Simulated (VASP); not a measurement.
Wanted: the native input for a VASP 6.6.1 run.

| Item | Value |
| --- | --- |
| Task | single point |
| Functional | PBE |
| Potentials or basis | VASP PAW PBE potentials, release 64 (Sr_sv, Pr_3, I), 4f in core |
| Cutoff | 500 eV |
| k mesh | 10 × 10 × 6 |
| Occupations | gaussian, width 0.1 eV |
| Spin | no spin polarisation |
| Dipole correction | no |
| Further INCAR settings | ALGO = Normal; EDIFF = 1e-06; NBANDS = 21 |

The structure of SrPrI lies in POSCAR:

```
SrPrI
1.0
    4.5108262751      0.0000000000      0.0000000000
    0.0000000000      4.5108262751      0.0000000000
    0.0000000000      0.0000000000      7.7103793337
Sr Pr I
1 1 1
Direct
    0.5000000000      0.5000000000      0.0000000000
    0.5000000000      0.5000000000      0.5000000000
    0.0000000000      0.0000000000      0.0000000000
```

The cell was generated, and may not be a known phase.

These files were run (other wordings do the same):

INCAR

```
PREC = Accurate
ENCUT = 500
EDIFF = 1E-6
ISMEAR = 0
SIGMA = 0.1
LREAL = False
LASPH = True
NELM = 200
ALGO = Normal
ISIF = 2
LWAVE = False
LCHARG = False
GGA = PE
NBANDS = 21
GGA_COMPAT = False
LMAXMIX = 6
```

KPOINTS

```
regular mesh
0
Gamma
  10 10 6
```

Potentials or basis: VASP PAW PBE potentials, release 64 (Sr_sv, Pr_3, I), 4f in core.

Run with:

```sh
$ cat potpaw_PBE.64/Sr_sv/POTCAR potpaw_PBE.64/Pr_3/POTCAR potpaw_PBE.64/I/POTCAR > POTCAR
$ mpirun -np 1 vasp_std > vasp.out
```

It gave:

The pressure is 0.0 GPa and the band gap on the k mesh is zero (bands 14 and 15 overlap by 0.86 eV).

Caveat: spin-orbit coupling is left out, which moves the levels of the heavy elements; the 4f electrons are frozen in the core, so they carry no moment and show no levels; the run has no spin polarisation.

It took 4.8 min on 1 thread of Intel(R) Xeon(R) Platinum 8488C (Sapphire Rapids), with other jobs on the host, peak memory 0.47 GiB.
